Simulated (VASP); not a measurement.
Wanted: the native input for a VASP 6.6.1 run.

```
Task                            : G0W0 quasiparticle levels
Functional                      : PBE
Potentials or basis             : VASP PAW PBE potentials, release 64 (Li_GW, F_GW)
Cutoff                          : 500 eV
k mesh                          : 6 × 6 × 4
Occupations                     : gaussian, width 0.01 eV
Spin                            : no spin polarisation
Dipole correction               : no
GW scheme                       : G0W0
GW iterations                   : 1
Cutoff of the response function : 150
Frequency points                : 48
Empty bands                     : 164
Further INCAR settings          : ALGO = EVGW0; EDIFF = 1e-08; NBANDS = 172
```

The system is LiF.

```
Li F
1.0
     3.08101    0.00000    0.00000
    -1.54051    2.66824    0.00000
     0.00000    0.00000    4.78534
Li F
2 2
Direct
  0.33333 0.66667 0.99257
  0.66667 0.33333 0.49257
  0.33333 0.66667 0.38243
  0.66667 0.33333 0.88243
```

One way to write it, as run:

POSCAR

```
LiF
1.0
    3.0810126435      0.0000000000      0.0000000000
   -1.5405063218      2.6682352187      0.0000000000
    0.0000000000      0.0000000000      4.7853429566
Li F
2 2
Direct
    0.3333333333      0.6666666667     -0.0074305319
    0.6666666667      0.3333333333      0.4925694681
    0.3333333333      0.6666666667      0.3824305319
    0.6666666667      0.3333333333      0.8824305319
```

INCAR.step1

```
PREC = Accurate ; ENCUT = 500
EDIFF = 1E-8 ; ISMEAR = 0
SIGMA = 0.01 ; LREAL = False
LASPH = True ; NELM = 100
ALGO = Normal ; LWAVE = True
LCHARG = False ; GGA = PE
```

INCAR.step2

```
PREC = Accurate ; ENCUT = 500
EDIFF = 1E-8 ; ISMEAR = 0
SIGMA = 0.01 ; LREAL = False
LASPH = True ; NELM = 1
ALGO = Exact ; LWAVE = True
LCHARG = False ; GGA = PE
NBANDS = 172 ; LOPTICS = True
ISTART = 1
```

INCAR.step3

```
PREC = Accurate ; ENCUT = 500
EDIFF = 1E-8 ; ISMEAR = 0
SIGMA = 0.01 ; LREAL = False
LASPH = True ; ALGO = EVGW0
LWAVE = False ; LCHARG = False
GGA = PE ; NELMGW = 1
NBANDS = 172 ; ENCUTGW = 150.0
NOMEGA = 48 ; PRECFOCK = Fast
ISTART = 1 ; NBANDSGW = 16
```

KPOINTS

```
Automatic mesh
0
Gamma
  6 6 4
```

Potentials or basis: VASP PAW PBE potentials, release 64 (Li_GW, F_GW).

Run with:

```sh
$ cat potpaw_PBE.64/Li_GW/POTCAR potpaw_PBE.64/F_GW/POTCAR > POTCAR
$ cp INCAR.step1 INCAR
$ mpirun -np 1 vasp_std > vasp.out
$ cp INCAR.step2 INCAR
$ mpirun -np 1 vasp_std > vasp.out
$ cp INCAR.step3 INCAR
$ mpirun -np 1 vasp_std > vasp.out
```

Results of the run:

- Band gap on the k mesh, mean-field level: 7.84 eV, direct
- Quasiparticle gap: 12.08 eV
- Least direct quasiparticle gap: 12.08 eV

Caveat: bands, screening cutoff and mesh are small and nothing is extrapolated, so the quasiparticle values aren't converged.

Run time: 19 min on 1 thread of Intel Xeon 6975P-C, on a shared host, peak memory 0.73 GiB.
